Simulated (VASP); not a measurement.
# MgI2 in VASP: a series of runs

Aim: see how the results for MgI2 move with the level of theory and the settings. Levels: PBE, r2SCAN, HSE06. Tasks: single point.

Program: VASP 6.6.1. These are calculated values, not measurements. Logs are shortened: lines on timing, memory, paths and dates and some standing lists are left out, and cuts for length are marked.

## 1. The cell of the first run

The structure is cubic, space group Fm-3m (No. 225). Conventional cell: a = 7.243 Å, b = 7.243 Å, c = 7.243 Å, α = 90.00°, β = 90.00°, γ = 90.00°. Mg (site symmetry m-3m) has 8 I at 3.14 Å within 4.1 Å. Within 4.1 Å of I (site symmetry -43m) lie 4 Mg at 3.14 Å and 6 I at 3.62 Å.

## 2. Single point, PBE (strain -3.6%)

INCAR

```
SYSTEM = MgI2
  PREC = Accurate
  ENCUT = 520
  EDIFF = 1E-6
  ISMEAR = -1
  SIGMA = 0.02
  LREAL = .False.
  LASPH = .True.
  NELM = 100
  ALGO = Normal
  ISIF = 2
  LWAVE = .False.
  LCHARG = .False.
  GGA = PE
  NBANDS = 15
```

KPOINTS

```
regular mesh
0
Gamma
  6 6 6
  0 0 0
```

POSCAR

```
MgI2
1.0
    0.0000000000      3.6212657914      3.6212657914
    3.6212657914      0.0000000000      3.6212657914
    3.6212657914      3.6212657914      0.0000000000
Mg I
1 2
Direct
    0.0000000000      0.0000000000      0.0000000000
    0.2500000000      0.2500000000      0.2500000000
    0.7500000000      0.7500000000      0.7500000000
```

Potentials or basis: VASP PAW PBE potentials, release 64 (Mg, I).

The run is started by

```bash
cat potpaw_PBE.64/Mg/POTCAR potpaw_PBE.64/I/POTCAR > POTCAR
mpirun -np 1 vasp_std > vasp.out
```

OUTCAR:

```text
SYSTEM = MgI2
   PREC = Accurate
   ENCUT = 520
   EDIFF = 1E-6
   ISMEAR = -1
   LREAL = .False.
   LASPH = .True.
   NELM = 100
   ISIF = 2
   GGA = PE

 ion  position               nearest neighbor table
   1  0.000  0.000  0.000-   3 3.14   3 3.14   3 3.14   2 3.14   3 3.14   2 3.14   2 3.14   2 3.14

   2  0.250  0.250  0.250-   1 3.14   1 3.14   1 3.14   1 3.14
   3  0.750  0.750  0.750-   1 3.14   1 3.14   1 3.14   1 3.14

  LATTYP: Found a face centered cubic cell.
 ALAT       =     7.2425315828

  Lattice vectors:

 A1 = (   0.0000000000,   3.6212657914,   3.6212657914)
 A2 = (   3.6212657914,   0.0000000000,   3.6212657914)
 A3 = (   3.6212657914,   3.6212657914,   0.0000000000)

Analysis of symmetry for initial positions (statically):
=====================================================================
 Subroutine PRICEL returns:
 Original cell was already a primitive cell.

 Routine SETGRP: Setting up the symmetry group for a
 face centered cubic supercell.

 Subroutine GETGRP returns: Found 48 space group operations
 (whereof 48 operations were pure point group operations)
 out of a pool of 48 trial point group operations.

The static configuration has the point symmetry O_h .

Analysis of symmetry for dynamics (positions and initial velocities):
=====================================================================
 Subroutine PRICEL returns:
 Original cell was already a primitive cell.

 Routine SETGRP: Setting up the symmetry group for a
 face centered cubic supercell.

 Subroutine GETGRP returns: Found 48 space group operations
 (whereof 48 operations were pure point group operations)
 out of a pool of 48 trial point group operations.

The dynamic configuration has the point symmetry O_h .

 Subroutine INISYM returns: Found 48 space group operations
 (whereof 48 operations are pure point group operations),
 and found     1 'primitive' translations

----------------------------------------------------------------------------------------

                                     Primitive cell

  volume of cell :      94.9754

  direct lattice vectors                    reciprocal lattice vectors
     0.000000000  3.621265791  3.621265791    -0.138073267  0.138073267  0.138073267
     3.621265791  0.000000000  3.621265791     0.138073267 -0.138073267  0.138073267
     3.621265791  3.621265791  0.000000000     0.138073267  0.138073267 -0.138073267

  length of vectors
     5.121243195  5.121243195  5.121243195     0.239149914  0.239149914  0.239149914

  position of ions in fractional coordinates (direct lattice)
     0.000000000  0.000000000  0.000000000
     0.250000000  0.250000000  0.250000000
     0.750000000  0.750000000  0.750000000

  ion indices of the primitive-cell ions
   primitive index   ion index
                 1           1
                 2           2
                 3           3

----------------------------------------------------------------------------------------

 KPOINTS: regular mesh

Automatic generation of k-mesh.
 Grid dimensions read from file:
 generate k-points for:    6    6    6

 Generating k-lattice:

  Cartesian coordinates                     Fractional coordinates (reciprocal lattice)
    -0.023012211  0.023012211  0.023012211     0.166666667  0.000000000  0.000000000
     0.023012211 -0.023012211  0.023012211     0.000000000  0.166666667  0.000000000
     0.023012211  0.023012211 -0.023012211     0.000000000  0.000000000  0.166666667

  Length of vectors
     0.039858319  0.039858319  0.039858319

  Shift w.r.t. Gamma in fractional coordinates (k-lattice)
     0.000000000  0.000000000  0.000000000

 Subroutine IBZKPT returns following result:
 ===========================================

 Found     16 irreducible k-points:

 Following reciprocal coordinates:
            Coordinates               Weight
  0.000000  0.000000  0.000000      1.000000
  0.166667  0.000000  0.000000      8.000000
  0.333333  0.000000  0.000000      8.000000
  0.500000  0.000000  0.000000      4.000000
  0.166667  0.166667  0.000000      6.000000
  0.333333  0.166667  0.000000     24.000000
[... 8 lines left out ...]
 -0.333333  0.333333  0.166667     24.000000
 -0.333333  0.500000  0.166667     12.000000
   k-points           NKPTS =     16   k-points in BZ     NKDIM =     16   number of bands    NBANDS=     15
   number of dos      NEDOS =    301   number of ions     NIONS =      3
   total plane-waves  NPLWV =  64000
   dimension x,y,z NGX =    40 NGY =   40 NGZ =   40
   dimension x,y,z NGXF=    80 NGYF=   80 NGZF=   80
   ions per type =               1   2
   NGX,Y,Z   is equivalent  to a cutoff of  12.98, 12.98, 12.98 a.u.
   NGXF,Y,Z  is equivalent  to a cutoff of  25.97, 25.97, 25.97 a.u.
 SYSTEM =  MgI2
   PREC   = accura    normal or accurate (medium, high low for compatibility)
   ISTART =      0    job   : 0-new  1-cont  2-samecut
   ICHARG =      2    charge: 1-file 2-atom 10-const
[... 35 lines left out ...]
   LEPSILON=     F    determine dielectric tensor
   LRPA    =     F    only Hartree local field effects (RPA)
 non-spin polarized calculation
  energy-cutoff  :      520.00
  volume of cell :       94.98
 maximum number of plane-waves:      2637
 NGX is ok and might be reduce to    40

 number of electron      16.0000001 magnetization

 Free energy of the ion-electron system (eV)
  ---------------------------------------------------
  ext. energy  EPLUGINS =         0.00000000
  ---------------------------------------------------
  free energy    TOTEN  =        -6.26255527 eV

  energy without entropy =       -6.26255527  energy(sigma->0) =       -6.26255527

 E-fermi :   4.8769     XC(G=0):  -8.5588

 val. band max:        4.5041729690   @ k =   0.5000   0.5000   0.0000
 cond. band min:       5.2472966629   @ k =   0.5000   0.5000   0.0000
 fundamental gap:      0.7431236939
 Fermi energy:         4.8769148282

 k-point     1 :       0.0000    0.0000    0.0000
  band No.  band energies     occupation
      1      -9.1432      2.00000
      2      -7.0886      2.00000
      3       0.9663      2.00000
      4       0.9663      2.00000
      5       0.9663      2.00000
      6       3.1390      2.00000
      7       3.1390      2.00000
      8       3.1390      2.00000
      9       5.3063      0.00000
     10       7.2430      0.00000
     11       7.2430      0.00000
     12       7.2430      0.00000
     13       9.2663      0.00000
     14       9.2663      0.00000
     15      10.8991      0.00000

 k-point     2 :       0.1667    0.0000    0.0000
  band No.  band energies     occupation
      1      -9.0185      2.00000
      2      -7.2404      2.00000
      3       0.9136      2.00000
      4       1.0198      2.00000
      5       1.0198      2.00000
      6       2.4461      2.00000
      7       2.8351      2.00000
      8       2.8351      2.00000
      9       6.1682      0.00000
     10       7.5686      0.00000
     11       7.5686      0.00000
     12       7.6128      0.00000
     13       9.9288      0.00000
     14       9.9288      0.00000
     15      11.6942      0.00000

 k-point     3 :       0.3333    0.0000    0.0000
  band No.  band energies     occupation
      1      -8.6688      2.00000
      2      -7.6434      2.00000
      3       0.7445      2.00000
      4       1.2087      2.00000
      5       1.2087      2.00000
      6       1.7316      2.00000
      7       2.2160      2.00000
      8       2.2160      2.00000
      9       6.9766      0.00000
     10       8.5233      0.00000
     11       8.5233      0.00000
     12       9.3157      0.00000
     13      11.2657      0.00000
     14      11.2657      0.00000
     15      12.0456      0.00000
[... 199 lines left out ...]
 k-point    15 :      -0.3333    0.3333    0.1667
  band No.  band energies     occupation
      1      -8.1161      2.00000
      2      -8.1106      2.00000
      3      -0.6692      2.00000
      4      -0.0894      2.00000
      5       1.5483      2.00000
      6       1.5699      2.00000
      7       3.6375      2.00000
      8       3.8278      2.00000
      9       6.5818      0.00000
     10       8.4951      0.00000
     11       9.9567      0.00000
     12      10.3286      0.00000
     13      10.9763      0.00000
     14      11.8753      0.00000
     15      12.7524      0.00000

 k-point    16 :      -0.3333    0.5000    0.1667
  band No.  band energies     occupation
      1      -8.2533      2.00000
      2      -7.9205      2.00000
      3      -0.9937      2.00000
      4      -0.2183      2.00000
      5       0.7827      2.00000
      6       2.5623      2.00000
      7       4.0049      2.00000
      8       4.3489      2.00000
      9       5.9770      0.00000
     10       8.8319      0.00000
     11       9.5714      0.00000
     12      10.4842      0.00000
     13      12.0910      0.00000
     14      12.1328      0.00000
     15      12.2190      0.00000

------------------------ aborting loop because EDIFF is reached ----------------------------------------

  FORCE on cell =-STRESS in cart. coord.  units (eV):
  Direction    XX          YY          ZZ          XY          YZ          ZX
  --------------------------------------------------------------------------------------
  -------------------------------------------------------------------------------------
  Total        2.5592922      2.5592922      2.5592922      0.0000000      0.0000000      0.0000000
  in kB       43.1736992     43.1736992     43.1736992      0.0000000      0.0000000      0.0000000
  external PRESSURE =      43.1736992 kB  Pullay stress =       0.0000000 kB

 VOLUME and BASIS-vectors are now :
 -----------------------------------------------------------------------------
  energy-cutoff  :      520.00
  volume of cell :       94.98
      direct lattice vectors                 reciprocal lattice vectors
     0.000000000  3.621265791  3.621265791    -0.138073267  0.138073267  0.138073267
     3.621265791  0.000000000  3.621265791     0.138073267 -0.138073267  0.138073267
     3.621265791  3.621265791  0.000000000     0.138073267  0.138073267 -0.138073267

 POSITION                                       TOTAL-FORCE (eV/Angst)
 -----------------------------------------------------------------------------------
      0.00000      0.00000      0.00000        -0.000000      0.000000      0.000000
      1.81063      1.81063      1.81063         0.000000     -0.000000     -0.000000
      5.43190      5.43190      5.43190        -0.000000      0.000000      0.000000
 -----------------------------------------------------------------------------------
    total drift:                                0.000000     -0.000000      0.000000

  FREE ENERGIE OF THE ION-ELECTRON SYSTEM (eV)
  ---------------------------------------------------
  free  energy   TOTEN  =        -6.2625552736 eV

  energy  without entropy=       -6.2625552735  energy(sigma->0) =       -6.26255527
```

It took 22 s on 1 thread of Intel Xeon Platinum 8259CL at 2.50GHz (Skylake/Cascade Lake), shared host; peak memory 0.24 GiB.

What came out:

```yaml
Free_energy: -6.2626 eV
Pressure: 4.3 GPa
Band_gap_on_the_k_mesh: 0.74 eV
```

Caveat: the cell differs from its parent crystal (strain -3.6%); the cell stands under pressure; the structure was generated, so it needn't be the stable form of MgI2; semilocal functionals underestimate gaps, and a narrow one can read as zero; spin-orbit coupling is left out, which moves the levels of the heavy elements.

## 3. Single point, r2SCAN (strain -3.6%)

POSCAR is that of step 2.

INCAR.step1

```
SYSTEM = MgI2
  PREC = Accurate
  ENCUT = 520
  ISMEAR = 0
  SIGMA = 0.01
  LREAL = .False.
  LASPH = .True.
  NELM = 80
  NBANDS = 15
  GGA = PE
  ALGO = Normal
  EDIFF = 1E-4
  LWAVE = .True.
  LCHARG = .False.
```

INCAR.step2

```
SYSTEM = MgI2
  PREC = Accurate
  ENCUT = 520
  EDIFF = 1E-6
  ISMEAR = 0
  SIGMA = 0.01
  LREAL = .False.
  LASPH = .True.
  NELM = 80
  ALGO = Normal
  ISIF = 2
  LWAVE = .False.
  LCHARG = .False.
  METAGGA = R2SCAN
  LMIXTAU = .True.
  NBANDS = 15
  ISTART = 1
```

KPOINTS is that of step 2.

Potentials or basis: VASP PAW PBE potentials, release 64 (Mg, I).

The run is started by

```bash
cat potpaw_PBE.64/Mg/POTCAR potpaw_PBE.64/I/POTCAR > POTCAR
cp INCAR.step1 INCAR
mpirun -np 1 vasp_std > vasp.out
cp INCAR.step2 INCAR
mpirun -np 1 vasp_std > vasp.out
```

Run time: 1.7 min. Hardware: 1 thread of Intel Xeon Platinum 8259CL at 2.50GHz (Skylake/Cascade Lake), shared host; peak memory 0.26 GiB.

Results (log left out):

```yaml
Free_energy: -55.3310 eV
Pressure: 4.2 GPa
Band_gap_on_the_k_mesh: 1.16 eV
```

Levels at points of the mesh, in eV from the valence-band top:
```csv
k point,band 5,band 6,band 7,band 8,band 9,band 10,band 11,band 12
"(0.00, 0.00, 0.00)",-3.65,-1.42,-1.42,-1.42,1.55,3.15,3.15,3.15
"(0.50, 0.00, 0.00)",-3.10,-3.03,-2.83,-2.83,3.50,5.58,5.58,6.18
"(0.50, 0.50, 0.00)",-4.58,-0.65,-0.65,0.00,1.16,4.93,7.15,7.16
```

Caveat: the cell differs from its parent crystal (strain -3.6%); the cell stands under pressure; the structure was generated, so it needn't be the stable form of MgI2; the PAW data sets were made with another functional, which shifts forces and pressure a little; spin-orbit coupling is left out, which moves the levels of the heavy elements. A k mesh can miss the band edges.

## 4. Single point, r2SCAN (strain along [111] +1.0%)

POSCAR

```
MgI2
1.0
    0.0255389000      3.7812594885      3.7812594885
    3.7812594885      0.0255389000      3.7812594885
    3.7812594885      3.7812594885      0.0255389000
Mg I
1 2
Direct
    0.0000000000      0.0000000000      0.0000000000
    0.2502944672      0.2502944672      0.2502944672
    0.7497055328      0.7497055328      0.7497055328
```

INCAR.step1

```
PREC     = Accurate       # precision mode
ENCUT    = 520            # plane-wave cutoff, eV
ISMEAR   = 0              # smearing method
SIGMA    = 0.01           # smearing width, eV
LREAL    = F              # projectors in reciprocal space
LASPH    = T              # aspherical terms in the spheres
NELM     = 60             # most SCF steps
NBANDS   = 15             # bands
GGA      = PE             # functional
ALGO     = Normal         # electronic algorithm
EDIFF    = 1E-4           # SCF threshold, eV
LWAVE    = T              # write WAVECAR
LCHARG   = F              # write CHGCAR
```

INCAR.step2

```
PREC     = Accurate       # precision mode
ENCUT    = 520            # plane-wave cutoff, eV
EDIFF    = 1E-7           # SCF threshold, eV
ISMEAR   = 0              # smearing method
SIGMA    = 0.01           # smearing width, eV
LREAL    = F              # projectors in reciprocal space
LASPH    = T              # aspherical terms in the spheres
NELM     = 60             # most SCF steps
ALGO     = Normal         # electronic algorithm
ISIF     = 2              # what is computed and relaxed
LWAVE    = F              # write WAVECAR
LCHARG   = T              # write CHGCAR
METAGGA  = R2SCAN         # meta-GGA
LMIXTAU  = T            
LELF     = T              # ELF
LVHAR    = T            
NBANDS   = 15             # bands
ISTART   = 1
```

KPOINTS

```
regular mesh
0
Gamma
  6 6 6
```

The run is started by

```bash
cat potpaw_PBE.64/Mg/POTCAR potpaw_PBE.64/I/POTCAR > POTCAR
cp INCAR.step1 INCAR
mpirun -np 1 vasp_std > vasp.out
cp INCAR.step2 INCAR
mpirun -np 1 vasp_std > vasp.out
```

It took 3.2 min on 1 thread of Intel Xeon Platinum 8259CL at 2.50GHz (Skylake/Cascade Lake), shared host; peak memory 0.28 GiB.

Results (log left out):

| Property | Result |
| --- | --- |
| Free energy | -55.4569 eV |
| Pressure | -0.4 GPa |
| Band gap on the k mesh | 1.27 eV (least direct gap 1.53 eV) |

Forces in eV/Å, atoms in the order of the input:
```
Mg   0.000  0.000  0.000
I    0.002  0.002  0.002
I   -0.002 -0.002 -0.002
```

Stress tensor (GPa, compression positive):
```
-0.42  0.13  0.13
 0.13 -0.42  0.13
 0.13  0.13 -0.42
```

Levels at points of the mesh, in eV from the valence-band top:
```csv
k point,band 4,band 5,band 6,band 7,band 8,band 9,band 10,band 11,band 12,band 13
"(0.00, 0.00, 0.00)",-2.99,-2.99,-1.15,-1.15,-1.09,1.27,3.51,3.59,3.59,5.78
"(0.50, 0.00, 0.00)",-2.55,-2.53,-2.50,-2.28,-2.26,3.22,5.58,5.68,6.33,7.13
"(0.50, 0.50, 0.00)",-3.80,-3.78,-0.53,-0.50,0.00,1.53,4.76,6.97,7.02,7.04
"(0.50, 0.50, 0.50)",-2.50,-2.50,-2.50,-2.28,-2.28,3.18,5.59,5.59,6.29,7.14
```

Caveat: the cell differs from its parent crystal (strain along [111] +1.0%); the structure was generated, so it needn't be the stable form of MgI2; the PAW data sets were made with another functional, which shifts forces and pressure a little; spin-orbit coupling is left out, which moves the levels of the heavy elements.

## 5. Single point, HSE06 (strain -3.6%)

POSCAR

```
MgI2
1.0
    0.0000000000      3.6212657914      3.6212657914
    3.6212657914      0.0000000000      3.6212657914
    3.6212657914      3.6212657914      0.0000000000
Mg I
1 2
Direct
    0.0000000000      0.0000000000      0.0000000000
    0.2500000000      0.2500000000      0.2500000000
    0.7500000000      0.7500000000      0.7500000000
```

INCAR.step1

```
SYSTEM = MgI2
  PREC = Accurate
  ENCUT = 520
  EDIFF = 1E-5
  ISMEAR = 0
  SIGMA = 0.01
  LREAL = .False.
  LASPH = .True.
  NELM = 100
  ALGO = Normal
  ISIF = 2
  LWAVE = .True.
  LCHARG = .False.
  NBANDS = 15
  GGA = PE
```

INCAR.step2

```
SYSTEM = MgI2
  PREC = Accurate
  ENCUT = 520
  EDIFF = 1E-6
  ISMEAR = 0
  SIGMA = 0.01
  LREAL = .False.
  LASPH = .True.
  NELM = 100
  ALGO = Normal
  ISIF = 2
  LWAVE = .False.
  LCHARG = .False.
  GGA = PE
  LHFCALC = .True.
  HFSCREEN = 0.2079
  PRECFOCK = Normal
  NBANDS = 15
  ISTART = 1
```

KPOINTS

```
Automatic mesh
0
Gamma
  4 4 4
  0 0 0
```

The run is started by

```bash
cat potpaw_PBE.64/Mg/POTCAR potpaw_PBE.64/I/POTCAR > POTCAR
cp INCAR.step1 INCAR
mpirun -np 1 vasp_std > vasp.out
cp INCAR.step2 INCAR
mpirun -np 1 vasp_std > vasp.out
```

It took 14 min on 1 thread of Intel Xeon Platinum 8259CL at 2.50GHz (Skylake/Cascade Lake), shared host; peak memory 0.35 GiB.

The run converged. Its results:

* Free energy: -7.6843 eV
* Pressure: 3.5 GPa
* Band gap on the k mesh: 1.47 eV

Levels at points of the mesh, in eV from the valence-band top:
| k point | band 5 | band 6 | band 7 | band 8 | band 9 | band 10 | band 11 | band 12 |
| --- | --- | --- | --- | --- | --- | --- | --- | --- |
| (0.00, 0.00, 0.00) | -3.84 | -1.48 | -1.48 | -1.48 | 1.62 | 3.54 | 3.54 | 3.54 |
| (0.50, 0.00, 0.00) | -3.27 | -3.18 | -2.97 | -2.97 | 3.79 | 5.99 | 5.99 | 6.74 |
| (0.50, 0.50, 0.00) | -4.83 | -0.68 | -0.68 | 0.00 | 1.47 | 5.12 | 7.51 | 7.61 |

Caveat: the cell differs from its parent crystal (strain -3.6%); the cell stands under pressure; the structure was generated, so it needn't be the stable form of MgI2; the PAW data sets were made with another functional, which shifts forces and pressure a little; spin-orbit coupling is left out, which moves the levels of the heavy elements.

## 6. The runs side by side

| level | cell | k mesh | smearing | grid for exact exchange (PRECFOCK) | share of exact exchange | screening parameter | gap on the mesh (eV) | pressure (GPa) |
| --- | --- | --- | --- | --- | --- | --- | --- | --- |
| PBE | a = 5.121 Å, angles 60.0°, 3 atoms, strain -3.6% | 6 × 6 × 6 | fermi-dirac 0.02 eV | - | - | - | 0.74 | 4.3 |
| r2SCAN | a = 5.121 Å, angles 60.0°, 3 atoms, strain -3.6% | 6 × 6 × 6 | gaussian 0.01 eV | - | - | - | 1.16 | 4.2 |
| r2SCAN | a = 5.348 Å, angles 59.6°, 3 atoms, strain along [111] +1.0% | 6 × 6 × 6 | gaussian 0.01 eV | - | - | - | 1.27 | -0.4 |
| HSE06 | a = 5.121 Å, angles 60.0°, 3 atoms, strain -3.6% | 4 × 4 × 4 | gaussian 0.01 eV | Normal | 0.25 | 0.2079 1/Å | 1.47 | 3.5 |

Alike in all rows: task single point; potentials or basis VASP PAW PBE potentials, release 64 (Mg, I); no spin polarisation; cutoff (eV) 520.

Caveats: the structure was generated, so it needn't be the stable form of MgI2; spin-orbit coupling is left out, which moves the levels of the heavy elements; the cell stands under pressure (at least some runs); the PAW data sets were made with another functional, which shifts forces and pressure a little (at least some runs); semilocal functionals underestimate gaps, and a narrow one can read as zero (at least some runs).

Total energies depend on the potentials used, so only differences within one code and one set of settings carry meaning.
